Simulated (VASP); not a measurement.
# ThB (Cmcm) in VASP: a series of runs

Runs on ThB. Level: LDA. Tasks: single point.

Program: VASP 6.6.1. These are calculated values, not measurements. Logs are shortened: lines on timing, memory, paths and dates and some standing lists are left out, and cuts for length are marked.

## 1. The cell of the first run

It takes space group Cmcm (No. 63, orthorhombic). The conventional cell has a = 3.648 Å, b = 13.140 Å, c = 3.199 Å, α = 90.00°, β = 90.00°, γ = 90.00°. Within 3.5 Å of Th (site symmetry m2m) lie 6 B at 2.69 to 2.75 Å and 2 Th at 3.20 Å. B (site symmetry m2m) has 2 B at 1.74 Å within 2.3 Å.

## 2. Single point, LDA

Input file INCAR:

```
PREC     = Accurate       # precision mode
ENCUT    = 520            # plane-wave cutoff, eV
EDIFF    = 1E-7           # SCF threshold, eV
ISMEAR   = 0              # smearing method
SIGMA    = 0.05           # smearing width, eV
LREAL    = False          # projectors in reciprocal space
LASPH    = True           # aspherical terms in the spheres
NELM     = 100            # most SCF steps
ALGO     = Normal         # electronic algorithm
ISIF     = 2              # what is computed and relaxed
LWAVE    = False          # write WAVECAR
LCHARG   = False          # write CHGCAR
GGA      = CA             # functional
NBANDS   = 23             # bands
```

Input file KPOINTS:

```
Automatic mesh
0
Gamma
  10 10 10
```

Input file POSCAR:

```
ThB
1.0
    1.8238899432     -6.5698357108      0.0000000000
    1.8238899432      6.5698357108      0.0000000000
    0.0000000000      0.0000000000      3.1989830077
Th B
2 2
Direct
    0.8754794528      0.1245205472      0.2500000000
    0.1245205472      0.8754794528      0.7500000000
    0.5260357336      0.4739642664      0.2500000000
    0.4739642664      0.5260357336      0.7500000000
```

Potentials or basis: VASP PAW LDA potentials, release 64 (Th, B).

On the command line:

```console
$ cat potpaw_LDA.64/Th/POTCAR potpaw_LDA.64/B/POTCAR > POTCAR
$ mpirun -np 1 vasp_std > vasp.out
```

OUTCAR:

```text
PREC = Accurate
   ENCUT = 520
   EDIFF = 1E-7
   ISMEAR = 0
   LREAL = False
   LASPH = True
   NELM = 100
   ISIF = 2
   GGA = CA

 ion  position               nearest neighbor table
   1  0.875  0.125  0.250-   3 2.69   3 2.69   4 2.75   4 2.75   4 2.75   4 2.75   2 3.64   2 3.64

   2  0.125  0.875  0.750-   4 2.69   4 2.69   3 2.75   3 2.75   3 2.75   3 2.75   1 3.64   1 3.64

   3  0.526  0.474  0.250-   4 1.74   4 1.74   1 2.69   1 2.69   2 2.75   2 2.75   2 2.75   2 2.75

   4  0.474  0.526  0.750-   3 1.74   3 1.74   2 2.69   2 2.69   1 2.75   1 2.75   1 2.75   1 2.75

  LATTYP: Found a base centered orthorhombic cell.
 ALAT       =     3.6477798864
 B/A-ratio  =     3.6021009575
 C/A-ratio  =     0.8769671163

  Lattice vectors:

 A1 = (   1.8238899432,  -6.5698357108,   0.0000000000)
 A2 = (   1.8238899432,   6.5698357108,   0.0000000000)
 A3 = (   0.0000000000,   0.0000000000,   3.1989830077)

Analysis of symmetry for initial positions (statically):
=====================================================================
 Subroutine PRICEL returns:
 Original cell was already a primitive cell.

 Routine SETGRP: Setting up the symmetry group for a
 base centered orthorhombic supercell.

 Subroutine GETGRP returns: Found  8 space group operations
 (whereof  4 operations were pure point group operations)
 out of a pool of  8 trial point group operations.

The static configuration has the point symmetry C_2h.
 The point group associated with its full space group is D_2h.

Analysis of symmetry for dynamics (positions and initial velocities):
=====================================================================
 Subroutine PRICEL returns:
 Original cell was already a primitive cell.

 Routine SETGRP: Setting up the symmetry group for a
 base centered orthorhombic supercell.

 Subroutine GETGRP returns: Found  8 space group operations
 (whereof  4 operations were pure point group operations)
 out of a pool of  8 trial point group operations.

The dynamic configuration has the point symmetry C_2h.
 The point group associated with its full space group is D_2h.

 Subroutine INISYM returns: Found  8 space group operations
 (whereof  4 operations are pure point group operations),
 and found     1 'primitive' translations

----------------------------------------------------------------------------------------

                                     Primitive cell

  volume of cell :      76.6646

  direct lattice vectors                    reciprocal lattice vectors
     1.823889943 -6.569835711  0.000000000     0.274139348 -0.076105404  0.000000000
     1.823889943  6.569835711  0.000000000     0.274139348  0.076105404  0.000000000
     0.000000000  0.000000000  3.198983008     0.000000000  0.000000000  0.312599347

  length of vectors
     6.818307399  6.818307399  3.198983008     0.284507319  0.284507319  0.312599347

  position of ions in fractional coordinates (direct lattice)
     0.875479453  0.124520547  0.250000000
     0.124520547  0.875479453  0.750000000
     0.526035734  0.473964266  0.250000000
     0.473964266  0.526035734  0.750000000

  ion indices of the primitive-cell ions
   primitive index   ion index
                 1           1
                 2           2
                 3           3
                 4           4

----------------------------------------------------------------------------------------

 KPOINTS: Automatic mesh

Automatic generation of k-mesh.
 Grid dimensions read from file:
 generate k-points for:   10   10   10

 Generating k-lattice:

  Cartesian coordinates                     Fractional coordinates (reciprocal lattice)
     0.027413935 -0.007610540  0.000000000     0.100000000  0.000000000  0.000000000
     0.027413935  0.007610540  0.000000000     0.000000000  0.100000000  0.000000000
     0.000000000  0.000000000  0.031259935     0.000000000  0.000000000  0.100000000

  Length of vectors
     0.028450732  0.028450732  0.031259935

  Shift w.r.t. Gamma in fractional coordinates (k-lattice)
     0.000000000  0.000000000  0.000000000

 Subroutine IBZKPT returns following result:
 ===========================================

 Found    186 irreducible k-points:

 Following reciprocal coordinates:
            Coordinates               Weight
  0.000000  0.000000  0.000000      1.000000
  0.100000  0.000000  0.000000      4.000000
  0.200000  0.000000  0.000000      4.000000
  0.300000 -0.000000  0.000000      4.000000
  0.400000 -0.000000  0.000000      4.000000
  0.500000 -0.000000  0.000000      2.000000
[... 16 lines left out ...]
  0.300000  0.300000  0.000000      2.000000
  0.400000  0.300000  0.000000      4.000000
 [... further k-points ...]
   k-points           NKPTS =    186   k-points in BZ     NKDIM =    186   number of bands    NBANDS=     23
   number of dos      NEDOS =    301   number of ions     NIONS =      4
   total plane-waves  NPLWV =  69984
   dimension x,y,z NGX =    54 NGY =   54 NGZ =   24
   dimension x,y,z NGXF=   108 NGYF=  108 NGZF=   48
   ions per type =               2   2
   NGX,Y,Z   is equivalent  to a cutoff of  13.17, 13.17, 12.47 a.u.
   NGXF,Y,Z  is equivalent  to a cutoff of  26.33, 26.33, 24.94 a.u.
 SYSTEM =  unknown system
   PREC   = accura    normal or accurate (medium, high low for compatibility)
   ISTART =      0    job   : 0-new  1-cont  2-samecut
   ICHARG =      2    charge: 1-file 2-atom 10-const
   ISPIN  =      1    spin polarized calculation?
   LNONCOLLINEAR =      F non collinear calculations
   LSORBIT =      F    spin-orbit coupling
   LASPH  =      T    aspherical Exc in radial PAW
   ENCUT  =  520.0 eV  38.22 Ry    6.18 a.u.  12.68 12.68  5.95*2*pi/ulx,y,z
   NELM   =    100;   NELMIN=  2; NELMDL= -5     # of ELM steps
   EDIFF  = 0.1E-06   stopping-criterion for ELM
   LREAL  =      F    real-space projection
   EDIFFG = 0.1E-05   stopping-criterion for IOM
   NSW    =      0    number of steps for IOM
   IBRION =     -1    ionic relax: 0-MD 1-quasi-New 2-CG
   NFREE  =      0    steps in history (QN), initial steepest desc. (CG)
   ISIF   =      2    stress and relaxation
   ISYM   =      2    0-nonsym 1-usesym 2-fastsym
   POTIM  = 0.5000    time-step for ionic-motion
   TEBEG  =    0.0;   TEEND  =   0.0 temperature during run
   PSTRESS=    0.0 pullay stress
   NELECT =      30.0000    total number of electrons
   NUPDOWN=      -1.0000    fix difference up-down
   EMIN   =  10.00;   EMAX   =-10.00  energy-range for DOS
   EFERMI =   0.00;   METHOD = LEGACY
   ISMEAR =     0;   SIGMA  =   0.05  broadening in eV -4-tet -1-fermi 0-gaus
   EFERMI_NEDOS =   21; number of points for ismear=-14 and -15
   IALGO  =     38    algorithm
   IMIX   =      4    mixing-type and parameters
     AMIX     =   0.40;   BMIX     =  1.00
     AMIX_MAG =   1.60;   BMIX_MAG =  1.00
  volume/ion in A,a.u.               =      19.17       129.34
  Fermi-wavevector in a.u.,A,eV,Ry     =   1.197430  2.262815 19.508567  1.433839
  Thomas-Fermi vector in A             =   2.333345
   LORBIT       =      0    0 simple, 1 ext, 2 COOP (PROOUT), +10 PAW based schemes
   GGA     = CA    functional components
   LHFCALC =     F    Hartree Fock is set to
   AEXX    =    0.0000 exact exchange contribution
   IVDW    =     0    specifies the selected vdW correction
   LEPSILON=     F    determine dielectric tensor
   LRPA    =     F    only Hartree local field effects (RPA)
 non-spin polarized calculation
 Gauss-broadening in eV      SIGMA  =   0.05
  energy-cutoff  :      520.00
  volume of cell :       76.66
 maximum number of plane-waves:      2094
 NGX is ok and might be reduce to    54
   NGX = 25   NGY = 25   NGZ = 11

 number of electron      30.0000001 magnetization

 Free energy of the ion-electron system (eV)
  ---------------------------------------------------
  ext. energy  EPLUGINS =         0.00000000
  ---------------------------------------------------
  free energy    TOTEN  =       -32.44997301 eV

  energy without entropy =      -32.44519664  energy(sigma->0) =      -32.44758482

 E-fermi :   7.3811     XC(G=0): -11.2483

 val. band max:        7.3808879415   @ k =   0.4000  -0.0000   0.1000
 cond. band min:       7.3813021408   @ k =   0.5000  -0.0000   0.1000
 fundamental gap:      0.0004141993
 Fermi energy:         7.3811091413

 k-point     1 :       0.0000    0.0000    0.0000
  band No.  band energies     occupation
      1     -31.7813      2.00000
      2     -31.6866      2.00000
      3     -10.9071      2.00000
      4      -9.4699      2.00000
      5      -9.3506      2.00000
      6      -9.2814      2.00000
[... 15 lines left out ...]
     22       9.5282      0.00000
     23      10.0092      0.00000

 k-point     2 :       0.1000    0.0000    0.0000
  band No.  band energies     occupation
      1     -31.7738      2.00000
      2     -31.6815      2.00000
      3     -10.8650      2.00000
      4      -9.6470      2.00000
      5      -9.5109      2.00000
      6      -9.2576      2.00000
[... 15 lines left out ...]
     22       9.6831      0.00000
     23      10.0311      0.00000

 k-point     3 :       0.2000    0.0000    0.0000
  band No.  band energies     occupation
      1     -31.7539      2.00000
      2     -31.6683      2.00000
      3     -10.7524      2.00000
      4     -10.0648      2.00000
      5      -9.8426      2.00000
      6      -9.2665      2.00000
[... 15 lines left out ...]
     22       9.8561      0.00000
     23      10.0912      0.00000

 k-point     4 :       0.3000   -0.0000    0.0000
  band No.  band energies     occupation
      1     -31.7288      2.00000
      2     -31.6524      2.00000
      3     -10.6436      2.00000
      4     -10.4855      2.00000
      5     -10.1952      2.00000
      6      -9.2978      2.00000
[... 15 lines left out ...]
     22       9.8806      0.00000
     23      10.1191      0.00000

 k-point     5 :       0.4000   -0.0000    0.0000
  band No.  band energies     occupation
      1     -31.7079      2.00000
      2     -31.6398      2.00000
      3     -10.8695      2.00000
      4     -10.5808      2.00000
      5     -10.3334      2.00000
      6      -9.3370      2.00000
[... 15 lines left out ...]
     22       9.8863      0.00000
     23      10.1366      0.00000

 k-point     6 :       0.5000   -0.0000    0.0000
  band No.  band energies     occupation
      1     -31.6998      2.00000
      2     -31.6351      2.00000
      3     -10.9844      2.00000
      4     -10.6535      2.00000
      5     -10.3037      2.00000
      6      -9.3566      2.00000
[... 15 lines left out ...]
     22       9.8856      0.00000
     23      10.1397      0.00000

 k-point     7 :       0.1000    0.1000    0.0000
  band No.  band energies     occupation
      1     -31.7556      2.00000
      2     -31.6667      2.00000
      3     -10.7710      2.00000
      4     -10.0541      2.00000
      5      -9.8600      2.00000
      6      -9.2328      2.00000
[... 353 lines left out ...]
     22       9.7383      0.00000
     23      10.0567      0.00000

 k-point    21 :      -0.3000    0.2000    0.0000
  band No.  band energies     occupation
      1     -31.7636      2.00000
      2     -31.6920      2.00000
      3     -10.7290      2.00000
      4      -9.7119      2.00000
      5      -9.4719      2.00000
      6      -9.4257      2.00000
[... 15 lines left out ...]
     22       9.7019      0.00000
     23      10.0272      0.00000

 k-point    22 :      -0.2000    0.2000    0.0000
  band No.  band energies     occupation
      1     -31.7740      2.00000
      2     -31.6941      2.00000
      3     -10.8065      2.00000
      4      -9.5128      2.00000
      5      -9.4324      2.00000
      6      -9.3053      2.00000
[... 15 lines left out ...]
     22       9.6040      0.00000
     23      10.0043      0.00000

 k-point    23 :       0.3000    0.3000    0.0000
  band No.  band energies     occupation
      1     -31.7019      2.00000
      2     -31.6459      2.00000
      3     -10.9365      2.00000
      4     -10.4801      2.00000
      5     -10.2627      2.00000
      6      -9.4553      2.00000
[... 15 lines left out ...]
     22       9.8594      0.00000
     23      10.0685      0.00000

 k-point    24 :       0.4000    0.3000    0.0000
  band No.  band energies     occupation
      1     -31.7155      2.00000
      2     -31.6659      2.00000
      3     -10.7256      2.00000
      4     -10.2213      2.00000
      5     -10.1484      2.00000
      6      -9.5651      2.00000
[... 15 lines left out ...]
     22       9.8233      0.00000
     23       9.9364      0.00000

 [... further k-points ...]
[... 5 lines left out ...]
  --------------------------------------------------------------------------------------
  -------------------------------------------------------------------------------------
  Total        0.0934127      0.0722018      0.0901218      0.0000000      0.0000000      0.0000000
  in kB        1.9521876      1.5089113      1.8834119      0.0000000      0.0000000      0.0000000
  external PRESSURE =       1.7815036 kB  Pullay stress =       0.0000000 kB

 VOLUME and BASIS-vectors are now :
 -----------------------------------------------------------------------------
  energy-cutoff  :      520.00
  volume of cell :       76.66
      direct lattice vectors                 reciprocal lattice vectors
     1.823889943 -6.569835711  0.000000000     0.274139348 -0.076105404  0.000000000
     1.823889943  6.569835711  0.000000000     0.274139348  0.076105404  0.000000000
     0.000000000  0.000000000  3.198983008     0.000000000  0.000000000  0.312599347

 POSITION                                       TOTAL-FORCE (eV/Angst)
 -----------------------------------------------------------------------------------
      1.82389     -4.93368      0.79975         0.000000      0.024735      0.000000
      1.82389      4.93368      2.39924         0.000000     -0.024735     -0.000000
      1.82389     -0.34210      0.79975         0.000000     -0.004303     -0.000000
      1.82389      0.34210      2.39924         0.000000      0.004303     -0.000000
 -----------------------------------------------------------------------------------
    total drift:                                0.000000      0.000000      0.000000

  FREE ENERGIE OF THE ION-ELECTRON SYSTEM (eV)
  ---------------------------------------------------
  free  energy   TOTEN  =       -32.4499730083 eV

  energy  without entropy=      -32.4451966402  energy(sigma->0) =      -32.44758482
```

Wall time 11 min (1 thread of Intel Xeon Platinum 8259CL at 2.50GHz (Skylake/Cascade Lake), shared host); peak memory 0.47 GiB.

Results:

* Free energy: -32.4500 eV
* Pressure: 0.2 GPa
* Largest force: 0.025 eV/Å
* Band gap on the k mesh: zero (bands 15 and 16 overlap by 1.96 eV)

Forces on the atoms (eV/Å):
```
Th   0.000  0.025  0.000
Th   0.000 -0.025  0.000
B    0.000 -0.004  0.000
B    0.000  0.004  0.000
```

Caveat: spin-orbit coupling is left out, which moves the levels of the heavy elements.

(Continued in part 2 of 3.)

The gap in the log of VASP goes by the Fermi energy; the results here count the filled bands.